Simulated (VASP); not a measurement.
# Zn11Cd5O16 (P1) in VASP: single point with PBEsol

Aim: the single point of Zn11Cd5O16 with PBEsol.

All numbers are computed with VASP 6.6.1; they aren't measurements. Logs are shortened: lines on timing, memory, paths and dates and some standing lists are left out, and cuts for length are marked.

### 1 The cell of the first run

The typed cell holds 192 atoms: a = 13.407 Å, b = 17.416 Å, c = 10.705 Å, α = 90.00°, β = 90.00°, γ = 90.00°.

### 2 Single point, PBEsol

INCAR

```
SYSTEM = Zn11Cd5O16
ALGO = Normal ; EDIFF = 1E-6
ENCUT = 520 ; GGA = PS
ISIF = 2 ; ISMEAR = -1
LASPH = .True. ; LCHARG = .False.
LREAL = Auto ; LWAVE = .False.
NBANDS = 966 ; NCORE = 2
NELM = 100 ; PREC = Accurate
SIGMA = 0.05
```

KPOINTS

```
Automatic mesh
0
Gamma
  1 1 1
  0.5 0.5 0.5
```

POSCAR

```
Zn11Cd5O16
1.0
   13.4071760000      0.0000000000      0.0000000000
    0.0000000000     17.4164330000      0.0000000000
    0.0000000000      0.0000000000     10.7054060000
Zn Cd O
66 30 96
Direct
    0.1228770000      0.0552870000      0.2472880000
    0.9986330000      0.2212620000      0.7492400000
    0.3734450000      0.0538160000      0.7462100000
    0.2510790000      0.2224630000      0.7517270000
    0.1268170000      0.3897520000      0.2474750000
    0.1254160000      0.3889230000      0.7492960000
[... 184 lines left out ...]
    0.7510910000      0.8885600000      0.4388450000
    0.7519010000      0.8893920000      0.9405150000
```

Potentials or basis: VASP PAW PBE potentials, release 64 (Zn, Cd, O).

Started as:

```console
$ cat potpaw_PBE.64/Zn/POTCAR potpaw_PBE.64/Cd/POTCAR potpaw_PBE.64/O/POTCAR > POTCAR
$ mpirun -np 8 vasp_std > vasp.out
```

OUTCAR:

```text
SYSTEM = Zn11Cd5O16
   EDIFF = 1E-6
   ENCUT = 520
   GGA = PS
   ISIF = 2
   ISMEAR = -1
   LASPH = .True.
   LREAL = Auto
   NELM = 100
   PREC = Accurate

 ion  position               nearest neighbor table
   1  0.123  0.055  0.247-  99 2.02 125 2.02  97 2.03 145 2.06  84 3.32  83 3.33  76 3.33  77 3.33
                            68 3.34  70 3.37  69 3.41
   2  0.999  0.221  0.749- 128 2.03 148 2.04  98 2.04 102 2.07  83 3.24  85 3.28  93 3.30  67 3.32

   3  0.373  0.054  0.746- 136 1.99 100 2.04 106 2.04 150 2.09  84 3.31  87 3.33  67 3.34  72 3.37
[... 25 lines left out ...]
  19  0.377  0.723  0.750- 178 2.01 134 2.04 122 2.06 124 2.09  94 3.31  82 3.31  80 3.37  74 3.40

  20  0.250  0.890  0.251- 125 2.01 135 2.03 179 2.04 123 2.08  76 3.38  81 3.38  69 3.39  75 3.39

  21  0.250  0.889  0.748- 124 2.02 136 2.03 126 2.04 180 2.07  67 3.38
  22  0.874  0.387  0.248- 127 2.00 129 2.04 103 2.06 181 2.07  93 3.27  68 3.32  86 3.33
  23  0.877  0.389  0.749- 182 2.02 130 2.03 104 2.04 128 2.06  93 3.28  86 3.30  78 3.37
  24  0.748  0.556  0.250- 131 2.02 183 2.04 137 2.05 129 2.08  95 3.33  79 3.35
  25  0.752  0.554  0.749- 130 2.03 132 2.03 138 2.04 184 2.05  95 3.26  78 3.36  80 3.39  82 3.40

  26  0.623  0.722  0.250- 133 2.01 185 2.05 131 2.05 139 2.09  94 3.27  81 3.34  96 3.34  79 3.36
[... 16 lines left out ...]
  37  0.504  0.109  0.997- 158 1.98 160 2.05 105 2.06 150 2.09  91 3.27  69 3.31  72 3.33  71 3.34
                            84 3.40
  38  0.375  0.278  0.998- 160 2.04 162 2.06 152 2.06 107 2.08  71 3.29  73 3.29  70 3.30  72 3.33
                            89 3.33  92 3.34  84 3.35  85 3.38
  39  0.251  0.445  0.501- 110 2.04 163 2.05 161 2.07 153 2.08  74 3.26  88 3.34  73 3.35  86 3.35

  40  0.124  0.611  0.498- 163 2.00 155 2.02 165 2.06 112 2.08  75 3.27  74 3.28  86 3.33
  41  0.124  0.611  0.000- 111 2.03 166 2.05 156 2.06 164 2.08  75 3.29  90 3.30  74 3.33  95 3.36
                            89 3.38
  42  0.000  0.778  0.499- 114 2.03 189 2.04 165 2.04 167 2.09  75 3.30  76 3.33  96 3.35
  43  0.750  0.112  0.499- 157 2.02 171 2.03 169 2.03 116 2.07  77 3.26  87 3.33
  44  0.625  0.279  0.501- 173 2.04 118 2.04 171 2.05 159 2.06  78 3.24  72 3.27  71 3.34  88 3.36
                            87 3.36
  45  0.625  0.279  0.998- 174 2.00 172 2.03 160 2.05 117 2.05  78 3.30  71 3.31  92 3.33  93 3.34
                            72 3.34  91 3.36
  46  0.499  0.444  0.496- 161 2.00 175 2.04 173 2.05 120 2.09  79 3.27  73 3.27  78 3.31  80 3.32
                            88 3.33
  47  0.377  0.612  0.501- 122 2.00 177 2.03 175 2.03 163 2.09  80 3.28  79 3.30  74 3.30  81 3.31
                            94 3.32
  48  0.375  0.612  1.000- 178 1.99 121 2.04 176 2.05 164 2.06  81 3.27  79 3.30  80 3.32  74 3.35
                            92 3.37  89 3.39
[... 9 lines left out ...]
  56  0.625  0.611  0.497- 185 2.02 175 2.03 183 2.03 132 2.10  79 3.29  82 3.33  80 3.33  94 3.36
                            96 3.37
  57  0.628  0.609  0.997- 184 1.95 176 2.03 131 2.06 186 2.08  95 3.29  80 3.31  82 3.32  79 3.35
                            92 3.35
  58  0.502  0.778  0.999- 186 2.03 188 2.03 133 2.10 178 2.11  82 3.27  81 3.33
  59  0.372  0.945  0.499- 179 2.00 187 2.05 149 2.06 136 2.06  69 3.33  94 3.37  87 3.38
  60  0.375  0.943  0.000- 180 2.01 188 2.03 150 2.04 135 2.04  69 3.33  84 3.37
  61  0.874  0.611  0.500- 138 2.02 189 2.04 183 2.04 155 2.05  86 3.35  96 3.37
  62  0.748  0.778  1.000- 186 1.98 139 2.02 192 2.04 190 2.09  82 3.30  95 3.37  90 3.38
  63  0.624  0.944  0.499- 187 2.04 157 2.06 191 2.07 142 2.07  87 3.33  96 3.34  94 3.34
  64  0.627  0.944  0.000- 141 2.00 192 2.03 158 2.03 188 2.07  91 3.33
  65  0.875  0.944  0.496- 191 2.01 167 2.02 169 2.05 144 2.09  77 3.26  76 3.26  96 3.32
  66  0.872  0.944  0.998- 192 1.96 143 2.05 168 2.05 170 2.06  76 3.30  91 3.34  77 3.36  83 3.39
                            90 3.40
  67  0.124  0.057  0.749-  98 1.99 100 2.00 146 2.01 126 2.02  83 3.28  84 3.29  33 3.31  51 3.32
                             2 3.32  15 3.33  52 3.33  34 3.34   3 3.34   4 3.35  14 3.37  21 3.38
  68  0.998  0.221  0.248- 127 2.01  97 2.01 101 2.05 147 2.06  33 3.28  85 3.30  83 3.31  53 3.31
                            93 3.31  35 3.31  77 3.32  22 3.32  16 3.34   1 3.34   5 3.40  70 3.43
  69  0.377  0.058  0.248- 105 1.99  99 2.00 149 2.03 135 2.10  70 3.28  87 3.28  34 3.30  84 3.30
                            71 3.31   9 3.31  37 3.31  60 3.33  59 3.33  27 3.35  20 3.39   1 3.41
  70  0.254  0.221  0.250- 107 2.01 151 2.03  99 2.07 101 2.09  34 3.25  69 3.28  88 3.29  71 3.29
                            38 3.30  84 3.31  35 3.36  73 3.36  85 3.36   1 3.37   5 3.40  68 3.43
  71  0.499  0.223  0.248- 107 2.00 105 2.02 117 2.06 159 2.06  70 3.29  38 3.29  87 3.30  45 3.31
                            69 3.31  88 3.31  73 3.31  18 3.33  37 3.34  44 3.34  16 3.35   9 3.38
  72  0.499  0.221  0.745- 106 2.00 108 2.01 118 2.05 160 2.08  44 3.27  88 3.27  87 3.28  37 3.33
                             4 3.33  38 3.33  45 3.34  10 3.34  78 3.36   3 3.37  11 3.38  17 3.38
  73  0.377  0.388  0.247- 119 1.99 107 2.02 161 2.03 109 2.08  92 3.27  46 3.27  38 3.29  89 3.30
                            18 3.31  88 3.31  71 3.31  79 3.33  39 3.35   5 3.36  70 3.36  12 3.37
[... 140 lines left out ...]
 191  0.751  0.889  0.439-  65 2.01  96 2.02  31 2.05  63 2.07
 192  0.752  0.889  0.941-  66 1.96  64 2.03  62 2.04  32 2.07

  LATTYP: Found a simple orthorhombic cell.
 ALAT       =    10.7054060000
 B/A-ratio  =     1.2523743611
 C/A-ratio  =     1.6268820631

  Lattice vectors:

[... 48 lines left out ...]
    13.407176000 17.416433000 10.705406000     0.074586923  0.057417038  0.093410750

  position of ions in fractional coordinates (direct lattice)
     0.122877000  0.055287000  0.247288000
     0.998633000  0.221262000  0.749240000
     0.373445000  0.053816000  0.746210000
     0.251079000  0.222463000  0.751727000
     0.126817000  0.389752000  0.247475000
     0.125416000  0.388923000  0.749296000
[... 85 lines left out ...]
     0.499703000  0.443778000  0.998964000
     0.873602000  0.279173000  0.997570000
   k-points           NKPTS =      1   k-points in BZ     NKDIM =      1   number of bands    NBANDS=    968
   number of dos      NEDOS =    301   number of ions     NIONS =    192
   total plane-waves  NPLWV = ******
   dimension x,y,z NGX =   100 NGY =  140 NGZ =   80
   dimension x,y,z NGXF=   200 NGYF=  280 NGZF=  160
   ions per type =              66  30  96
   NGX,Y,Z   is equivalent  to a cutoff of  12.40, 13.36, 12.42 a.u.
   NGXF,Y,Z  is equivalent  to a cutoff of  24.80, 26.73, 24.85 a.u.
 SYSTEM =  Zn11Cd5O16
   PREC   = accura    normal or accurate (medium, high low for compatibility)
   ISTART =      0    job   : 0-new  1-cont  2-samecut
   ICHARG =      2    charge: 1-file 2-atom 10-const
   ISPIN  =      1    spin polarized calculation?
   LNONCOLLINEAR =      F non collinear calculations
   LSORBIT =      F    spin-orbit coupling
   LASPH  =      T    aspherical Exc in radial PAW
   ENCUT  =  520.0 eV  38.22 Ry    6.18 a.u.  24.93 32.38 19.90*2*pi/ulx,y,z
   NELM   =    100;   NELMIN=  2; NELMDL= -5     # of ELM steps
   EDIFF  = 0.1E-05   stopping-criterion for ELM
   LREAL  =      T    real-space projection
   EDIFFG = 0.1E-04   stopping-criterion for IOM
   NSW    =      0    number of steps for IOM
   IBRION =     -1    ionic relax: 0-MD 1-quasi-New 2-CG
   NFREE  =      0    steps in history (QN), initial steepest desc. (CG)
   ISIF   =      2    stress and relaxation
   ISYM   =      2    0-nonsym 1-usesym 2-fastsym
   POTIM  = 0.5000    time-step for ionic-motion
   TEBEG  =    0.0;   TEEND  =   0.0 temperature during run
   PSTRESS=    0.0 pullay stress
   NELECT =    1728.0000    total number of electrons
   NUPDOWN=      -1.0000    fix difference up-down
   EMIN   =  10.00;   EMAX   =-10.00  energy-range for DOS
   EFERMI =   0.00;   METHOD = LEGACY
   ISMEAR =    -1;   SIGMA  =   0.05  broadening in eV -4-tet -1-fermi 0-gaus
   EFERMI_NEDOS =   21; number of points for ismear=-14 and -15
   IALGO  =     38    algorithm
   IMIX   =      4    mixing-type and parameters
     AMIX     =   0.40;   BMIX     =  1.00
     AMIX_MAG =   1.60;   BMIX_MAG =  1.00
  volume/ion in A,a.u.               =      13.02        87.86
  Fermi-wavevector in a.u.,A,eV,Ry     =   1.447514  2.735405 28.508254  2.095298
  Thomas-Fermi vector in A             =   2.565460
   LORBIT       =      0    0 simple, 1 ext, 2 COOP (PROOUT), +10 PAW based schemes
   GGA     = PS    functional components
   LHFCALC =     F    Hartree Fock is set to
   AEXX    =    0.0000 exact exchange contribution
   IVDW    =     0    specifies the selected vdW correction
   LEPSILON=     F    determine dielectric tensor
   LRPA    =     F    only Hartree local field effects (RPA)
 non-spin polarized calculation
  energy-cutoff  :      520.00
  volume of cell :     2499.77
 maximum number of plane-waves:     67288
 NGX is ok and might be reduce to   100

 number of electron    1728.0000270 magnetization

 Free energy of the ion-electron system (eV)
  ---------------------------------------------------
  ext. energy  EPLUGINS =         0.00000000
  ---------------------------------------------------
  free energy    TOTEN  =      -865.70208945 eV

  energy without entropy =     -865.70208943  energy(sigma->0) =     -865.70208944

 E-fermi :   1.9088     XC(G=0): -11.0125

 val. band max:        0.9064698038   @ k =   0.5000   0.5000   0.5000
 cond. band min:       2.9383508896   @ k =   0.5000   0.5000   0.5000
 fundamental gap:      2.0318810858
 Fermi energy:         1.9088261312

 k-point     1 :       0.5000    0.5000    0.5000
  band No.  band energies     occupation
      1     -16.9008      2.00000
      2     -16.8021      2.00000
      3     -16.7839      2.00000
      4     -16.7765      2.00000
      5     -16.7448      2.00000
      6     -16.7084      2.00000
[... 868 lines left out ...]
    875       4.2428      0.00000
    876       4.2679      0.00000
 [bands above 876 left out]

------------------------ aborting loop because EDIFF is reached ----------------------------------------

  FORCE on cell =-STRESS in cart. coord.  units (eV):
  Direction    XX          YY          ZZ          XY          YZ          ZX
  --------------------------------------------------------------------------------------
  -------------------------------------------------------------------------------------
  Total       81.5593043     79.6597000     83.3080648     -3.8569065      1.0661830      5.1571827
  in kB       52.2738429     51.0563287     53.3946768     -2.4720089      0.6833491      3.3053955
  external PRESSURE =      52.2416161 kB  Pullay stress =       0.0000000 kB

 VOLUME and BASIS-vectors are now :
 -----------------------------------------------------------------------------
  energy-cutoff  :      520.00
  volume of cell :     2499.77
      direct lattice vectors                 reciprocal lattice vectors
    13.407176000  0.000000000  0.000000000     0.074586923  0.000000000  0.000000000
     0.000000000 17.416433000  0.000000000     0.000000000  0.057417038  0.000000000
     0.000000000  0.000000000 10.705406000     0.000000000  0.000000000  0.093410750

 POSITION                                       TOTAL-FORCE (eV/Angst)
 -----------------------------------------------------------------------------------
      1.64743      0.96290      2.64732         0.189613      0.062965      0.193197
     13.38885      3.85359      8.02092         0.078184      0.075313     -0.240118
      5.00684      0.93728      7.98848         0.109248      0.206663      0.316877
      3.36626      3.87451      8.04754        -0.087400     -0.007927     -0.209826
      1.70026      6.78809      2.64932        -0.258458     -0.219514      0.079845
      1.68147      6.77365      8.02152        -0.138956      0.069828      0.050449
[... 184 lines left out ...]
     10.07001     15.47555      4.69801        -0.220436      2.825241     -1.001761
     10.08087     15.49004     10.06859        -0.385188     -0.223909     -0.223587
 -----------------------------------------------------------------------------------
    total drift:                               -0.010196     -0.012388      0.032721

  FREE ENERGIE OF THE ION-ELECTRON SYSTEM (eV)
  ---------------------------------------------------
  free  energy   TOTEN  =      -865.7020894513 eV

  energy  without entropy=     -865.7020894346  energy(sigma->0) =     -865.70208944
```

Wall time 31 min (8 MPI ranks of AMD EPYC 7R13 (Zen 3), shared host); peak memory 0.64 GiB.

What came out:

| Quantity | Value |
| --- | --- |
| Free energy | -865.7021 eV |
| Pressure | 5.2 GPa |
| Largest force | 3.879 eV/Å |
| Band gap on the k mesh | 2.03 eV |

Stress tensor (GPa, compression positive):
```
 5.23 -0.25  0.33
-0.25  5.11  0.07
 0.33  0.07  5.34
```

Caveat: the k points lie up to 0.59 Å⁻¹ apart; the PAW data sets were made with another functional, which shifts forces and pressure a little; a shifted mesh leaves out Γ, where band edges can lie. A k mesh can miss the band edges.
